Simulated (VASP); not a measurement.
Wanted: the native input for a VASP 6.6.1 run.

```yaml
Task: single point
Functional: PBEsol
Potentials_or_basis: VASP PAW PBE potentials, release 64 (Ga_d, As)
Cutoff: 400 eV
k_mesh: 4 × 4 × 1
Occupations: gaussian, width 0.03 eV
Spin: no spin polarisation
Dipole_correction: yes
Further_INCAR_settings: ALGO = Normal; EDIFF = 1e-06; NBANDS = 86; NELMDL = -8
```

The structure of GaAs lies in POSCAR:

```
GaAs
1.0
    6.5701705928      0.0000000000      0.0000000000
    0.0000000000      6.9110621440      0.0000000000
    0.0000000000      0.0000000000     19.9851554030
Ga As
8 8
Direct
   -0.0304317070      0.6145015476      0.3749470262
    0.4695682930      0.3854984524      0.3749470262
    0.0131839428      0.1752833461      0.4455067343
    0.5131839428      0.8247166539      0.4455067343
    0.0131815760      0.6752866714      0.5544928995
    0.5131815760      0.3247133286      0.5544928995
   -0.0304329340      0.1145037066      0.6250525423
    0.4695670660      0.8854962934      0.6250525423
    0.6271040564      0.6820365437      0.3394230983
    0.1271040564      0.3179634563      0.3394230983
    0.6361471441      0.1629028256      0.4511253255
    0.1361471441      0.8370971744      0.4511253255
    0.6361458099      0.6628997625      0.5488755697
    0.1361458099      0.3371002375      0.5488755697
    0.6271021118      0.1820335306      0.6605768043
    0.1271021118      0.8179664694      0.6605768043
```

The input as run:

INCAR

```
ALGO = Normal ; DIPOL = 0.5 0.5 0.500
EDIFF = 1E-6 ; ENCUT = 400
GGA = PS ; GGA_COMPAT = False
IDIPOL = 3 ; ISIF = 2
ISMEAR = 0 ; LASPH = True
LCHARG = True ; LDIPOL = True
LELF = True ; LREAL = False
LVACPOTAV = True ; LVHAR = True
LWAVE = False ; NBANDS = 86
NELM = 120 ; NELMDL = -8
PREC = Accurate ; SIGMA = 0.03
```

KPOINTS

```
k-points
0
Gamma
  4 4 1
```

Potentials or basis: VASP PAW PBE potentials, release 64 (Ga_d, As).

Launch:

```bash
$ cat potpaw_PBE.64/Ga_d/POTCAR potpaw_PBE.64/As/POTCAR > POTCAR
$ mpirun -np 1 vasp_std > vasp.out
```

It gave:

- Largest force: 0.029 eV/Å
- Band gap on the k mesh: 1.54 eV (least direct gap 1.57 eV)

Caveat: the PAW data sets were made with another functional, which shifts forces and pressure a little.

It took 46 min on 1 thread of Intel Xeon 8259CL, with other jobs on the host, peak memory 0.84 GiB.
